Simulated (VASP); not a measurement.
The system is Be2B3.

```
Be B
1.0
     2.92796    0.00000    0.00000
    -1.46398    2.53569    0.00000
     0.00000    0.00000    4.55544
Be B
2 3
Direct
  0.33333 0.66667 0.24500
  0.66667 0.33333 0.75500
  0.00000 0.00000 0.00000
  0.33333 0.66667 0.64500
  0.66667 0.33333 0.35500
```

- Program: VASP 6.6.1
- Task: relaxation of cell and atoms
- Functional: PBE
- Potentials or basis: VASP PAW PBE potentials, release 64 (Be, B)
- Cutoff: 600 eV
- k mesh: 6 × 6 × 4
- Occupations: gaussian, width 0.1 eV
- Spin: no spin polarisation

At the start: pressure 26.6 GPa; volume 6.76 Å³/atom.

Question: How do energy, volume and symmetry change on relaxing?

Answer: Over 47 steps the energy falls by 493.9 meV/atom and the volume is 8.07 Å³/atom (+19.2 %); space group P-3m1 (No. 164, to 0.1 Å) before and after.

The path:
```
step  energy change (eV)  largest force (eV/Å)  pressure (GPa)  volume (Å³)
   1              0.0000                2.0159           26.60        33.82
   3             -1.2733                2.1801           -5.61        38.87
   5             -1.7493                0.6861          -10.15        38.30
   7             -1.7752                0.8497          -10.38        38.16
   9             -1.9956                0.7809            1.32        35.13
  11             -2.0352                0.1581           -0.15        35.35
  13             -2.0620                0.1168            0.35        35.35
  15             -2.0708                0.1263           -0.08        35.57
  17             -2.0754                0.1008           -0.47        35.82
  19             -2.0812                0.1892            0.28        36.14
  21             -2.0910                0.5955            3.32        36.76
  23             -2.0917                0.6728            4.32        36.90
  25             -2.0949                0.7007            4.56        36.98
  27             -2.1037                0.8118            5.74        37.34
  29             -2.1232                0.7929            5.36        37.57
  31             -2.1964                0.7052            4.06        38.62
  33             -2.1846                1.0570            0.81        42.85
  35             -2.2736                0.5499            2.48        40.69
  37             -2.3353                0.5055           -1.09        41.33
  39             -2.3423                0.4652           -2.84        41.65
  41             -2.4363                0.3913           -0.30        40.63
  43             -2.4664                0.0983            1.80        39.94
  45             -2.4690                0.0545           -0.13        40.36
  47             -2.4694                0.0091            0.00        40.33
```

Final structure:
```
CELL_PARAMETERS angstrom
3.09981 0.00000 0.00000
-1.54991 2.68452 0.00000
0.00000 0.00000 4.84591
ATOMIC_POSITIONS crystal
Be 0.33333 0.66667 0.12902
Be 0.66667 0.33333 0.87098
B 0.00000 0.00000 0.00000
B 0.33333 0.66667 0.52808
B 0.66667 0.33333 0.47192
```

Caveat: the k points lie up to 0.39 Å⁻¹ apart in the final cell, too coarse for converged energies and pressures of a metal; the volume moved by over 15 % at a fixed basis, so the end points are rough; an odd number of electrons without spin polarisation forces a metal; a magnetic or distorted state may lie lower.

Run time: the PBE cell relaxation behind this (5 atoms in its input) took 4.6 min of wall time on one MPI rank of Intel Xeon 8481C. Command: `mpirun -np 1 vasp_std > vasp.out`. The host was shared with other jobs.
